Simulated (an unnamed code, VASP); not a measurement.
# One calculation of HfN, two programs

```
CELL_PARAMETERS angstrom
3.00221 0.00000 0.00000
-1.50110 2.59999 0.00000
0.00000 0.00000 2.94216
ATOMIC_POSITIONS crystal
Hf 0.00000 0.00000 0.00000
N 0.33333 0.66667 0.50000
```

Alike in both runs: task relaxation of cell and atoms; functional PBE; k mesh 16 × 16 × 14; occupations fermi-dirac, width 0.1 eV; no spin polarisation.

```csv
,VASP,unnamed code
version,VASP 6.6.1,unnamed code
potentials or method,"VASP PAW PBE potentials, release 64 (Hf_pv, N)","PAW with the unnamed code's default frozen-core files, scalar-relativistic"
plane-wave cutoff (eV),600,420
valence electrons in the cell,15,31
```

|  | VASP | unnamed code | unnamed code less VASP |
| --- | --- | --- | --- |
| relaxed volume (Å³/atom) | 12.02 | 12.12 | +0.103 |
| relaxed length of the cell vector where the two differ most in proportion (Å) | 2.902 | 2.911 | +0.0089 |

VASP's potentials hold 15 valence electrons a cell and the unnamed code's 31, so a difference there can come from the potentials and not from the codes.

Spin-orbit coupling is off throughout.

Run times:

- unnamed code: 56 s of wall time on 1 thread of an Intel Xeon Platinum 8488C (Sapphire Rapids), started by `dft run input.yaml --threads 1 --pin off --max-ram 2048MiB --backend cpu --events-out ev --progress --plain --runs-dir out`.

Each time is that of a single run on a shared host, so it is rough. The unnamed code's time covers its whole relaxation, of 8 steps. The unnamed code was a development build.
